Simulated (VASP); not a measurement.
# AgF in VASP: single point with PBE

Aim: the single point of AgF with PBE.

Program: VASP 6.6.1. These are calculated values, not measurements. Logs are shortened: lines on timing, memory, paths and dates and some standing lists are left out, and cuts for length are marked.

## Step 1: The cell of the first run

The cell holds a sheet with vacuum, 2 atoms: a = 3.122 Å, b = 4.143 Å, c = 23.800 Å, α = 90.00°, β = 90.00°, γ = 90.00°.

## Step 2: Single point, PBE

The input, INCAR:

```
ALGO     = Normal         # electronic algorithm
DIPOL    = 0.5 0.5 0.294
EDIFF    = 1E-6           # SCF threshold, eV
ENCUT    = 520            # plane-wave cutoff, eV
GGA      = PE             # functional
IDIPOL   = 3            
ISIF     = 2              # what is computed and relaxed
ISMEAR   = 0              # smearing method
LASPH    = T              # aspherical terms in the spheres
LCHARG   = T              # write CHGCAR
LDIPOL   = T            
LELF     = T              # ELF
LREAL    = F              # projectors in reciprocal space
LVACPOTAV= T            
LVHAR    = T            
LWAVE    = F              # write WAVECAR
NBANDS   = 16             # bands
NELM     = 100            # most SCF steps
PREC     = Accurate       # precision mode
SIGMA    = 0.02           # smearing width, eV
```

The input, KPOINTS:

```
k-points
0
Gamma
  10 8 1
```

The input, POSCAR:

```
AgF
1.0
    3.1221053980      0.0000000000      0.0000000000
    0.0000000000      4.1428785788      0.0000000000
    0.0000000000      0.0000000000     23.8000000000
Ag F
1 1
Direct
    0.0000000000      0.5000000000      0.2941176471
    0.0000000000      0.0000000000      0.2941176471
```

Potentials or basis: VASP PAW PBE potentials, release 64 (Ag, F).

Started as:

```sh
$ cat potpaw_PBE.64/Ag/POTCAR potpaw_PBE.64/F/POTCAR > POTCAR
$ mpirun -np 1 vasp_std > vasp.out
```

OUTCAR:

```text
EDIFF = 1E-6
   ENCUT = 520
   GGA = PE
   ISIF = 2
   ISMEAR = 0
   LASPH = T
   LREAL = F
   NELM = 100
   PREC = Accurate

 ion  position               nearest neighbor table
   1  0.000  0.500  0.294-   2 2.07   2 2.07
   2  0.000  0.000  0.294-   1 2.07   1 2.07

  LATTYP: Found a simple orthorhombic cell.
 ALAT       =     3.1221053980
 B/A-ratio  =     1.3269502629
 C/A-ratio  =     7.6230610329

  Lattice vectors:

 A1 = (   3.1221053980,   0.0000000000,   0.0000000000)
 A2 = (   0.0000000000,   4.1428785788,   0.0000000000)
 A3 = (   0.0000000000,   0.0000000000,  23.8000000000)

Analysis of symmetry for initial positions (statically):
=====================================================================
 Subroutine PRICEL returns:
 Original cell was already a primitive cell.

 Routine SETGRP: Setting up the symmetry group for a
 simple orthorhombic supercell.

 Subroutine GETGRP returns: Found  8 space group operations
 (whereof  4 operations were pure point group operations)
 out of a pool of  8 trial point group operations.

The static configuration has the point symmetry C_2v.
 The point group associated with its full space group is D_2h.

Analysis of symmetry for dynamics (positions and initial velocities):
=====================================================================
 Subroutine PRICEL returns:
 Original cell was already a primitive cell.

 Routine SETGRP: Setting up the symmetry group for a
 simple orthorhombic supercell.

 Subroutine GETGRP returns: Found  8 space group operations
 (whereof  4 operations were pure point group operations)
 out of a pool of  8 trial point group operations.

The dynamic configuration has the point symmetry C_2v.
 The point group associated with its full space group is D_2h.

 Subroutine INISYM returns: Found  8 space group operations
 (whereof  4 operations are pure point group operations),
 and found     1 'primitive' translations

----------------------------------------------------------------------------------------

                                     Primitive cell

  volume of cell :     307.8412

  direct lattice vectors                    reciprocal lattice vectors
     3.122105398  0.000000000  0.000000000     0.320296682  0.000000000  0.000000000
     0.000000000  4.142878579  0.000000000     0.000000000  0.241378061  0.000000000
     0.000000000  0.000000000 23.800000000     0.000000000  0.000000000  0.042016807

  length of vectors
     3.122105398  4.142878579 23.800000000     0.320296682  0.241378061  0.042016807

  position of ions in fractional coordinates (direct lattice)
     0.000000000  0.500000000  0.294117647
     0.000000000  0.000000000  0.294117647

  ion indices of the primitive-cell ions
   primitive index   ion index
                 1           1
                 2           2

----------------------------------------------------------------------------------------

 KPOINTS: k-points

Automatic generation of k-mesh.
 Grid dimensions read from file:
 generate k-points for:   10    8    1

 Generating k-lattice:

  Cartesian coordinates                     Fractional coordinates (reciprocal lattice)
     0.032029668  0.000000000  0.000000000     0.100000000  0.000000000  0.000000000
     0.000000000  0.030172258  0.000000000     0.000000000  0.125000000  0.000000000
     0.000000000  0.000000000  0.042016807     0.000000000  0.000000000  1.000000000

  Length of vectors
     0.032029668  0.030172258  0.042016807

  Shift w.r.t. Gamma in fractional coordinates (k-lattice)
     0.000000000  0.000000000  0.000000000

 Subroutine IBZKPT returns following result:
 ===========================================

 Found     30 irreducible k-points:

 Following reciprocal coordinates:
            Coordinates               Weight
  0.000000  0.000000  0.000000      1.000000
  0.100000  0.000000  0.000000      2.000000
  0.200000  0.000000  0.000000      2.000000
  0.300000  0.000000  0.000000      2.000000
  0.400000  0.000000  0.000000      2.000000
  0.500000  0.000000  0.000000      1.000000
[... 16 lines left out ...]
  0.400000  0.375000  0.000000      4.000000
  0.500000  0.375000  0.000000      2.000000
 [... further k-points ...]
   k-points           NKPTS =     30   k-points in BZ     NKDIM =     30   number of bands    NBANDS=     16
   number of dos      NEDOS =    301   number of ions     NIONS =      2
   total plane-waves  NPLWV = 138240
   dimension x,y,z NGX =    24 NGY =   32 NGZ =  180
   dimension x,y,z NGXF=    48 NGYF=   64 NGZF=  360
   ions per type =               1   1
   NGX,Y,Z   is equivalent  to a cutoff of  12.78, 12.84, 12.57 a.u.
   NGXF,Y,Z  is equivalent  to a cutoff of  25.56, 25.68, 25.15 a.u.
 SYSTEM =  unknown system
   PREC   = accura    normal or accurate (medium, high low for compatibility)
   ISTART =      0    job   : 0-new  1-cont  2-samecut
   ICHARG =      2    charge: 1-file 2-atom 10-const
   ISPIN  =      1    spin polarized calculation?
   LNONCOLLINEAR =      F non collinear calculations
   LSORBIT =      F    spin-orbit coupling
   LASPH  =      T    aspherical Exc in radial PAW
   ENCUT  =  520.0 eV  38.22 Ry    6.18 a.u.   5.81  7.70 44.25*2*pi/ulx,y,z
   NELM   =    100;   NELMIN=  2; NELMDL= -5     # of ELM steps
   EDIFF  = 0.1E-05   stopping-criterion for ELM
   LREAL  =      F    real-space projection
   EDIFFG = 0.1E-04   stopping-criterion for IOM
   NSW    =      0    number of steps for IOM
   IBRION =     -1    ionic relax: 0-MD 1-quasi-New 2-CG
   NFREE  =      0    steps in history (QN), initial steepest desc. (CG)
   ISIF   =      2    stress and relaxation
   ISYM   =      2    0-nonsym 1-usesym 2-fastsym
   POTIM  = 0.5000    time-step for ionic-motion
   TEBEG  =    0.0;   TEEND  =   0.0 temperature during run
   PSTRESS=    0.0 pullay stress
   NELECT =      18.0000    total number of electrons
   NUPDOWN=      -1.0000    fix difference up-down
   EMIN   =  10.00;   EMAX   =-10.00  energy-range for DOS
   EFERMI =   0.00;   METHOD = LEGACY
   ISMEAR =     0;   SIGMA  =   0.02  broadening in eV -4-tet -1-fermi 0-gaus
   EFERMI_NEDOS =   21; number of points for ismear=-14 and -15
   IALGO  =     38    algorithm
   IMIX   =      4    mixing-type and parameters
     AMIX     =   0.40;   BMIX     =  1.00
     AMIX_MAG =   1.60;   BMIX_MAG =  1.00
  volume/ion in A,a.u.               =     153.92      1038.71
  Fermi-wavevector in a.u.,A,eV,Ry     =   0.635414  1.200758  5.493365  0.403751
  Thomas-Fermi vector in A             =   1.699739
   LORBIT       =      0    0 simple, 1 ext, 2 COOP (PROOUT), +10 PAW based schemes
   GGA     = PE    functional components
   LHFCALC =     F    Hartree Fock is set to
   AEXX    =    0.0000 exact exchange contribution
   IVDW    =     0    specifies the selected vdW correction
   LEPSILON=     F    determine dielectric tensor
   LRPA    =     F    only Hartree local field effects (RPA)
 non-spin polarized calculation
 Gauss-broadening in eV      SIGMA  =   0.02
  energy-cutoff  :      520.00
  volume of cell :      307.84
 maximum number of plane-waves:      8320
 NGX is ok and might be reduce to    24
   NGX = 11   NGY = 15   NGZ = 89

 dipolmoment           0.000000      0.000000     -0.000025 electrons x Angstroem

 number of electron      18.0000002 magnetization

 dipolmoment           0.000000      0.000000      0.000003 electrons x Angstroem

 Free energy of the ion-electron system (eV)
  ---------------------------------------------------
  ext. energy  EPLUGINS =         0.00000000
  ---------------------------------------------------
  free energy    TOTEN  =        -6.11981886 eV

  energy without entropy =       -6.11981886  energy(sigma->0) =       -6.11981886

 E-fermi :  -4.2783     XC(G=0):  -1.5556

 val. band max:       -4.4340503284   @ k =   0.5000   0.5000   0.0000
 cond. band min:      -3.4878315777   @ k =   0.0000   0.0000   0.0000
 fundamental gap:      0.9462187507
 Fermi energy:        -4.2782876702

 k-point     1 :       0.0000    0.0000    0.0000
  band No.  band energies     occupation
      1     -26.5912      2.00000
      2      -8.8895      2.00000
      3      -7.8233      2.00000
      4      -7.7515      2.00000
      5      -7.0878      2.00000
      6      -7.0092      2.00000
[... 8 lines left out ...]
     15       2.2829      0.00000
     16       2.3989      0.00000

 k-point     2 :       0.1000    0.0000    0.0000
  band No.  band energies     occupation
      1     -26.5829      2.00000
      2      -8.8764      2.00000
      3      -7.7376      2.00000
      4      -7.7347      2.00000
      5      -7.1481      2.00000
      6      -7.0009      2.00000
[... 8 lines left out ...]
     15       2.4426      0.00000
     16       2.5492      0.00000

 k-point     3 :       0.2000    0.0000    0.0000
  band No.  band energies     occupation
      1     -26.5611      2.00000
      2      -8.8398      2.00000
      3      -7.6894      2.00000
      4      -7.6748      2.00000
      5      -7.1300      2.00000
      6      -6.9792      2.00000
[... 8 lines left out ...]
     15       2.9178      0.00000
     16       3.0005      0.00000

 k-point     4 :       0.3000    0.0000    0.0000
  band No.  band energies     occupation
      1     -26.5339      2.00000
      2      -8.7893      2.00000
      3      -7.8542      2.00000
      4      -7.6282      2.00000
      5      -7.1071      2.00000
      6      -7.1031      2.00000
[... 8 lines left out ...]
     15       3.6978      0.00000
     16       3.7412      0.00000
[... 324 lines left out ...]
 k-point    22 :       0.3000    0.3750    0.0000
  band No.  band energies     occupation
      1     -26.4040      2.00000
      2     -10.6995      2.00000
      3      -8.6875      2.00000
      4      -8.4909      2.00000
      5      -7.1150      2.00000
      6      -6.9318      2.00000
[... 8 lines left out ...]
     15       4.1814      0.00000
     16       4.3955      0.00000

 k-point    23 :       0.4000    0.3750    0.0000
  band No.  band energies     occupation
      1     -26.3823      2.00000
      2     -10.6710      2.00000
      3      -8.9194      2.00000
      4      -8.4431      2.00000
      5      -7.2603      2.00000
      6      -6.7324      2.00000
[... 8 lines left out ...]
     15       4.7346      0.00000
     16       5.3017      0.00000

 k-point    24 :       0.5000    0.3750    0.0000
  band No.  band energies     occupation
      1     -26.3740      2.00000
      2     -10.6601      2.00000
      3      -9.0048      2.00000
      4      -8.4246      2.00000
      5      -7.3137      2.00000
      6      -6.6722      2.00000
[... 8 lines left out ...]
     15       5.6851      0.00000
     16       6.0400      0.00000

 [... further k-points ...]

------------------------ aborting loop because EDIFF is reached ----------------------------------------

  FORCE on cell =-STRESS in cart. coord.  units (eV):
  Direction    XX          YY          ZZ          XY          YZ          ZX
  --------------------------------------------------------------------------------------
  -------------------------------------------------------------------------------------
  Total       -0.0490352     -0.0312450     -0.0514142      0.0000000      0.0000000      0.0000000
  in kB       -0.2552066     -0.1626164     -0.2675881      0.0000000      0.0000000      0.0000000
  external PRESSURE =      -0.2284704 kB  Pullay stress =       0.0000000 kB

 VOLUME and BASIS-vectors are now :
 -----------------------------------------------------------------------------
  energy-cutoff  :      520.00
  volume of cell :      307.84
      direct lattice vectors                 reciprocal lattice vectors
     3.122105398  0.000000000  0.000000000     0.320296682  0.000000000  0.000000000
     0.000000000  4.142878579  0.000000000     0.000000000  0.241378061  0.000000000
     0.000000000  0.000000000 23.800000000     0.000000000  0.000000000  0.042016807

 POSITION                                       TOTAL-FORCE (eV/Angst)
 -----------------------------------------------------------------------------------
      0.00000      2.07144      7.00000         0.000000      0.000000      0.000000
      0.00000      0.00000      7.00000         0.000000      0.000000      0.000000
 -----------------------------------------------------------------------------------
    total drift:                               -0.000000      0.000000     -0.000003

  FREE ENERGIE OF THE ION-ELECTRON SYSTEM (eV)
  ---------------------------------------------------
  free  energy   TOTEN  =        -6.1198188609 eV

  energy  without entropy=       -6.1198188609  energy(sigma->0) =       -6.11981886

 vacuum level on the upper side and lower side of the slab         0.842         0.842
```

Wall time 3.6 min (1 thread of Intel Xeon Platinum 8375C at 2.90GHz (Ice Lake), shared host); peak memory 0.46 GiB.

What came out:

* Free energy: -6.1198 eV
* Band gap on the k mesh: 0.95 eV (least direct gap 3.20 eV)

Levels at points of the mesh, in eV from the valence-band top:
```
           k point  band 7  band 8  band 9  band 10  band 11  band 12
(0.00, 0.00, 0.00)   -2.38   -2.29   -2.26     0.95     3.92     5.21
(0.50, 0.00, 0.00)   -2.49   -2.33   -1.76     4.62     5.06     7.39
(0.00, 0.50, 0.00)   -1.70   -1.22   -1.05     4.15     4.65     5.74
(0.50, 0.50, 0.00)   -1.37   -1.18    0.00     4.33     7.23     7.96
```
